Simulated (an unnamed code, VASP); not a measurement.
# Two plane-wave programs on BN

```
B N
1.0
     2.53103    0.00000    0.00000
    -1.26552    2.19194    0.00000
     0.00000    0.00000    4.26569
B N
2 2
Cartesian
  0.0000 1.4613 -0.0010
  1.2655 0.7306 2.1318
  0.0000 1.4613 1.5964
  1.2655 0.7306 3.7292
```

Change from the starting cell: strained cell.

Alike in both runs: task relaxation of the atoms; functional PBEsol; k mesh 9 × 9 × 6; occupations gaussian, width 0.02 eV; no spin polarisation.

|  | VASP | unnamed code |
| --- | --- | --- |
| version | VASP 6.6.1 | unnamed code |
| potentials or method | VASP PAW PBE potentials, release 64 (B, N) | scalar-relativistic, plane waves, PAW |
| plane-wave cutoff (eV) | 520 | 420 |
| valence electrons in the cell | 16 | 16 |

VASP gave:

- gap on the k mesh at the Fermi level, each at its own relaxed structure (eV): 4.88

Q: What did the unnamed code give for the same quantities?

A: gap on the k mesh at the Fermi level, each at its own relaxed structure (eV): 4.90.

VASP's potentials were made for PBE, not for PBEsol, and the unnamed code warns of the same on its side. The unnamed code's warnings: stress scf threshold loose.

Cost of the runs:

- unnamed code: 1.2 s of wall time on 4 threads of an Intel Xeon Platinum 8259CL (Skylake/Cascade Lake), started by `dft run input.yaml --threads 4 --pin off --max-ram 10240MiB --backend cpu --events-out ev --progress --plain --runs-dir out`.

Each run was timed once on a shared host, so it is rough. The unnamed code's time covers its whole relaxation, of 2 steps. The unnamed code was a development build.
